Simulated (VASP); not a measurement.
# TaAs (I4_1md) in VASP: settings compared, part 3 of 3

VASP 6.6.1.

**6. Single point, LDA+U**

File INCAR:

```
SYSTEM = TaAs
ALGO = Normal ; EDIFF = 1E-6
ENCUT = 520 ; ISIF = 2
ISMEAR = -1 ; LASPH = .TRUE.
LCHARG = .FALSE. ; LDAU = .TRUE.
LDAUJ = 0 0 ; LDAUL = 2 -1
LDAUPRINT = 1 ; LDAUTYPE = 2
LDAUU = 4 0 ; LMAXMIX = 4
LREAL = .FALSE. ; LWAVE = .FALSE.
NBANDS = 24 ; NELM = 150
PREC = Accurate ; SIGMA = 0.05
```

File KPOINTS:

```
k-points
0
G
  11 11 11
  0 0 0
```

File POSCAR:

```
TaAs
1.0
   -1.7218133622      1.7218133622      5.8679415361
    1.7218133622     -1.7218133622      5.8679415361
    1.7218133622      1.7218133622     -5.8679415361
Ta As
2 2
Direct
    0.4999673000      0.4999673000      0.0000000000
    0.2499673000      0.7499673000      0.5000000000
    0.0826321200      0.0826321200      0.0000000000
    0.8326321200      0.3326321200      0.5000000000
```

Potentials or basis: VASP PAW LDA potentials, release 64 (Ta_pv, As).

The run is started by

```
$ cat potpaw_LDA.64/Ta_pv/POTCAR potpaw_LDA.64/As/POTCAR > POTCAR
$ mpirun -np 1 vasp_std > vasp.out
```

OUTCAR:

```text
SYSTEM = TaAs
   EDIFF = 1E-6
   ENCUT = 520
   ISIF = 2
   ISMEAR = -1
   LASPH = .TRUE.
   LREAL = .FALSE.
   NELM = 150
   PREC = Accurate

 ion  position               nearest neighbor table
   1  0.500  0.500  0.000-   4 2.61   4 2.61   3 2.62   3 2.62   3 2.62   3 2.62   2 3.40   2 3.40
                             2 3.40   2 3.40
   2  0.250  0.750  0.500-   3 2.61   3 2.61   4 2.62   4 2.62   4 2.62   4 2.62   1 3.40   1 3.40
                             1 3.40   1 3.40
   3  0.083  0.083  0.000-   2 2.61   2 2.61   1 2.62   1 2.62   1 2.62   1 2.62
   4  0.833  0.333  0.500-   1 2.61   1 2.61   2 2.62   2 2.62   2 2.62   2 2.62

  LATTYP: Found a body centered tetragonal cell.
 ALAT       =     3.4436267244
 C/A-ratio  =     3.4080009279

  Lattice vectors:

 A1 = (  -1.7218133622,   1.7218133622,   5.8679415361)
 A2 = (   1.7218133622,  -1.7218133622,   5.8679415361)
 A3 = (   1.7218133622,   1.7218133622,  -5.8679415361)

Analysis of symmetry for initial positions (statically):
=====================================================================
 Subroutine PRICEL returns:
 Original cell was already a primitive cell.

 Routine SETGRP: Setting up the symmetry group for a
 body centered tetragonal supercell.

 Subroutine GETGRP returns: Found  8 space group operations
 (whereof  4 operations were pure point group operations)
 out of a pool of 16 trial point group operations.

The static configuration has the point symmetry C_2v.
 The point group associated with its full space group is C_4v.

Analysis of symmetry for dynamics (positions and initial velocities):
=====================================================================
 Subroutine PRICEL returns:
 Original cell was already a primitive cell.

 Routine SETGRP: Setting up the symmetry group for a
 body centered tetragonal supercell.

 Subroutine GETGRP returns: Found  8 space group operations
 (whereof  4 operations were pure point group operations)
 out of a pool of 16 trial point group operations.

The dynamic configuration has the point symmetry C_2v.
 The point group associated with its full space group is C_4v.

 Subroutine INISYM returns: Found  8 space group operations
 (whereof  4 operations are pure point group operations),
 and found     1 'primitive' translations

----------------------------------------------------------------------------------------

                                     Primitive cell

  volume of cell :      69.5854

  direct lattice vectors                    reciprocal lattice vectors
[... 157 lines left out ...]
  o =  0.2289  v =  0.0000  1.0000  0.0000  0.0000  0.0000  0.0000  0.0000  0.0000  0.0000  0.0000      0.0000  0.0000  0.0000  0.0000  0.0000  0.0000  0.0000  0.0000  0.0000  0.0000
  o =  0.2327  v =  0.0000  0.0000  0.0000 -1.0000  0.0000  0.0000  0.0000  0.0000  0.0000  0.0000      0.0000  0.0000  0.0000  0.0000  0.0000  0.0000  0.0000  0.0000  0.0000  0.0000
  o =  0.2327  v =  0.0000  0.0000  0.0000  0.0000  0.0000  0.0000  0.0000  0.0000 -1.0000  0.0000      0.0000  0.0000  0.0000  0.0000  0.0000  0.0000  0.0000  0.0000  0.0000  0.0000
  o =  0.2382  v =  1.0000  0.0000  0.0000  0.0000  0.0000  0.0000  0.0000  0.0000  0.0000  0.0000      0.0000  0.0000  0.0000  0.0000  0.0000  0.0000  0.0000  0.0000  0.0000  0.0000
  o =  0.2382  v =  0.0000  0.0000  0.0000  0.0000  0.0000  1.0000  0.0000  0.0000  0.0000  0.0000      0.0000  0.0000  0.0000  0.0000  0.0000  0.0000  0.0000  0.0000  0.0000  0.0000
  o =  0.2393  v =  0.0000  0.0000 -0.9985  0.0000 -0.0551  0.0000  0.0000  0.0000  0.0000  0.0000      0.0000  0.0000  0.0000  0.0000  0.0000  0.0000  0.0000  0.0000  0.0000  0.0000
  o =  0.2393  v =  0.0000  0.0000  0.0000  0.0000  0.0000  0.0000  0.0000 -0.9985  0.0000 -0.0551      0.0000  0.0000  0.0000  0.0000  0.0000  0.0000  0.0000  0.0000  0.0000  0.0000

atom =   2  type =  1  l = 2

 onsite density matrix

spin component  1

  0.2382  0.0000  0.0000  0.0000  0.0000
  0.0000  0.2327  0.0000  0.0000  0.0000
  0.0000  0.0000  0.2392  0.0000 -0.0015
  0.0000  0.0000  0.0000  0.2289  0.0000
  0.0000  0.0000 -0.0015  0.0000  0.2114

spin component  2

  0.2382  0.0000  0.0000  0.0000  0.0000
  0.0000  0.2327  0.0000  0.0000  0.0000
  0.0000  0.0000  0.2392  0.0000 -0.0015
  0.0000  0.0000  0.0000  0.2289  0.0000
  0.0000  0.0000 -0.0015  0.0000  0.2114

 occupancies and eigenvectors

  o =  0.2113  v =  0.0000  0.0000 -0.0551  0.0000 -0.9985  0.0000  0.0000  0.0000  0.0000  0.0000      0.0000  0.0000  0.0000  0.0000  0.0000  0.0000  0.0000  0.0000  0.0000  0.0000
  o =  0.2113  v =  0.0000  0.0000  0.0000  0.0000  0.0000  0.0000  0.0000 -0.0551  0.0000 -0.9985      0.0000  0.0000  0.0000  0.0000  0.0000  0.0000  0.0000  0.0000  0.0000  0.0000
  o =  0.2289  v =  0.0000  0.0000  0.0000  1.0000  0.0000  0.0000  0.0000  0.0000  0.0000  0.0000      0.0000  0.0000  0.0000  0.0000  0.0000  0.0000  0.0000  0.0000  0.0000  0.0000
  o =  0.2289  v =  0.0000  0.0000  0.0000  0.0000  0.0000  0.0000  0.0000  0.0000  1.0000  0.0000      0.0000  0.0000  0.0000  0.0000  0.0000  0.0000  0.0000  0.0000  0.0000  0.0000
  o =  0.2327  v =  0.0000  0.0000  0.0000  0.0000  0.0000  0.0000  1.0000  0.0000  0.0000  0.0000      0.0000  0.0000  0.0000  0.0000  0.0000  0.0000  0.0000  0.0000  0.0000  0.0000
  o =  0.2327  v =  0.0000  1.0000  0.0000  0.0000  0.0000  0.0000  0.0000  0.0000  0.0000  0.0000      0.0000  0.0000  0.0000  0.0000  0.0000  0.0000  0.0000  0.0000  0.0000  0.0000
  o =  0.2382  v =  0.0000  0.0000  0.0000  0.0000  0.0000  1.0000  0.0000  0.0000  0.0000  0.0000      0.0000  0.0000  0.0000  0.0000  0.0000  0.0000  0.0000  0.0000  0.0000  0.0000
  o =  0.2382  v =  1.0000  0.0000  0.0000  0.0000  0.0000  0.0000  0.0000  0.0000  0.0000  0.0000      0.0000  0.0000  0.0000  0.0000  0.0000  0.0000  0.0000  0.0000  0.0000  0.0000
  o =  0.2393  v =  0.0000  0.0000 -0.9985  0.0000  0.0551  0.0000  0.0000  0.0000  0.0000  0.0000      0.0000  0.0000  0.0000  0.0000  0.0000  0.0000  0.0000  0.0000  0.0000  0.0000
  o =  0.2393  v =  0.0000  0.0000  0.0000  0.0000  0.0000  0.0000  0.0000 -0.9985  0.0000  0.0551      0.0000  0.0000  0.0000  0.0000  0.0000  0.0000  0.0000  0.0000  0.0000  0.0000

 number of electron      32.0000002 magnetization

 Free energy of the ion-electron system (eV)
  ---------------------------------------------------
  ext. energy  EPLUGINS =         0.00000000
  ---------------------------------------------------
  free energy    TOTEN  =       -31.64332044 eV

  energy without entropy =      -31.63906499  energy(sigma->0) =      -31.64119272

 E-fermi :   7.3726     XC(G=0): -12.0750

 val. band max:        7.3660975484   @ k =  -0.1818  -0.4545   0.1818
 cond. band min:       7.3947776443   @ k =  -0.2727   0.2727   0.2727
 fundamental gap:      0.0286800960
 Fermi energy:         7.3726399236

 k-point     1 :       0.0000    0.0000    0.0000
  band No.  band energies     occupation
      1     -28.3949      2.00000
      2     -28.3673      2.00000
      3     -28.3673      2.00000
      4     -28.2191      2.00000
      5     -28.2191      2.00000
      6     -28.1638      2.00000
[... 637 lines left out ...]
     23      11.3680      0.00000
     24      12.6573      0.00000

 [... further k-points ...]

------------------------ aborting loop because EDIFF is reached ----------------------------------------

  FORCE on cell =-STRESS in cart. coord.  units (eV):
  Direction    XX          YY          ZZ          XY          YZ          ZX
  --------------------------------------------------------------------------------------
  -------------------------------------------------------------------------------------
  Total       -0.0283350     -0.0283350     -0.3356645      0.0000000      0.0000000      0.0000000
  in kB       -0.6524024     -0.6524024     -7.7285502      0.0000000      0.0000000      0.0000000
  external PRESSURE =      -3.0111183 kB  Pullay stress =       0.0000000 kB

 VOLUME and BASIS-vectors are now :
 -----------------------------------------------------------------------------
  energy-cutoff  :      520.00
  volume of cell :       69.59
      direct lattice vectors                 reciprocal lattice vectors
    -1.721813362  1.721813362  5.867941536     0.000000000  0.290391520  0.085208756
     1.721813362 -1.721813362  5.867941536     0.290391520  0.000000000  0.085208756
     1.721813362  1.721813362 -5.867941536     0.290391520  0.290391520  0.000000000

 POSITION                                       TOTAL-FORCE (eV/Angst)
 -----------------------------------------------------------------------------------
      0.00000      0.00000      5.86756        -0.000000      0.000000      0.020971
      1.72181      0.00000      2.93359         0.000000     -0.000000      0.020971
      0.00000      0.00000      0.96976        -0.000000     -0.000000     -0.020971
      0.00000      1.72181      3.90373         0.000000      0.000000     -0.020971
 -----------------------------------------------------------------------------------
    total drift:                                0.000000      0.000000      0.000193

  FREE ENERGIE OF THE ION-ELECTRON SYSTEM (eV)
  ---------------------------------------------------
  free  energy   TOTEN  =       -31.6433204409 eV

  energy  without entropy=      -31.6390649930  energy(sigma->0) =      -31.64119272
```

stdout:

```text
POSCAR found type information on POSCAR TaAs
 POSCAR found :  2 types and       4 ions
 scaLAPACK will be used
 LDA part: xc-table for (Slater(with rela. corr.)+CA(PZ))
 , standard interpolation
 POSCAR, INCAR and KPOINTS ok, starting setup
 FFT: planning ... GRIDC
 FFT: planning ... GRID_SOFT
 FFT: planning ... GRID
 WAVECAR not read
 entering main loop
```

It took 15 min on 1 thread of Intel Xeon 8259CL, shared host; peak memory 0.36 GiB.

Results:

```
Free energy            : -31.6433 eV
Pressure               : -0.3 GPa
Largest force          : 0.021 eV/Å
Band gap on the k mesh : zero (bands 16 and 17 overlap by 0.01 eV)
```

Forces in eV/Å, atoms in the order of the input:
```
Ta   0.000  0.000  0.021
Ta   0.000  0.000  0.021
As   0.000  0.000 -0.021
As   0.000  0.000 -0.021
```

Stress tensor (GPa, compression positive):
```
-0.07  0.00  0.00
 0.00 -0.07  0.00
 0.00  0.00 -0.77
```

Eigenvalues of the final occupation matrices:
| site | spin | trace | eigenvalues |
| --- | --- | --- | --- |
| site 1 d | 1 | 1.15 | 0.21 0.23 0.23 0.24 0.24 |
| site 1 d | 2 | 1.15 | 0.21 0.23 0.23 0.24 0.24 |
| site 2 d | 1 | 1.15 | 0.21 0.23 0.23 0.24 0.24 |
| site 2 d | 2 | 1.15 | 0.21 0.23 0.23 0.24 0.24 |

Caveat: spin-orbit coupling is left out, which moves the levels of the heavy elements; U without spin polarisation on a metal has little footing; the U is typed as a test and isn't derived for this compound.

**7. The runs side by side**

| level | potentials or basis | U | cell | smearing | gap on the mesh (eV) | pressure (GPa) | largest force (eV/Å) |
| --- | --- | --- | --- | --- | --- | --- | --- |
| PBE | VASP PAW PBE potentials, release 64 (Ta_pv, As) | - | a = 6.353 Å, angles 148.6, 148.6, 45.1°, 4 atoms, atomic positions A | gaussian 0.017 eV | 0.01 | 2.6 | 0.03 |
| PBE+D4 | VASP PAW PBE potentials, release 64 (Ta_pv, As) | - | a = 6.303 Å, angles 148.3, 148.3, 45.4°, 4 atoms, atomic positions B | fermi-dirac 0.05 eV | none | 0.5 | - |
| LDA+U | VASP PAW LDA potentials, release 64 (Ta_pv, As) | Ta d U = 2.0 eV | a = 6.353 Å, angles 148.6, 148.6, 45.1°, 4 atoms, atomic positions A | fermi-dirac 0.05 eV | none | -3.5 | 0.02 |
| LDA+U | VASP PAW LDA potentials, release 64 (Ta_pv, As) | Ta d U = 3.0 eV | a = 6.353 Å, angles 148.6, 148.6, 45.1°, 4 atoms, atomic positions A | fermi-dirac 0.05 eV | none | -1.9 | 0.02 |
| LDA+U | VASP PAW LDA potentials, release 64 (Ta_pv, As) | Ta d U = 4.0 eV | a = 6.353 Å, angles 148.6, 148.6, 45.1°, 4 atoms, atomic positions A | fermi-dirac 0.05 eV | none | -0.3 | 0.02 |

Alike in all rows: task single point; no spin polarisation; k mesh 11 × 11 × 11; cutoff (eV) 520.

Caveats: spin-orbit coupling is left out, which moves the levels of the heavy elements; U without spin polarisation on a metal has little footing (at least some runs); the U is typed as a test and isn't derived for this compound (at least some runs); the cell stands under tension (at least some runs).

Absolute energies hang on the potentials; compare differences alone.

The gap in the log of VASP goes by the Fermi energy; the results here count the filled bands.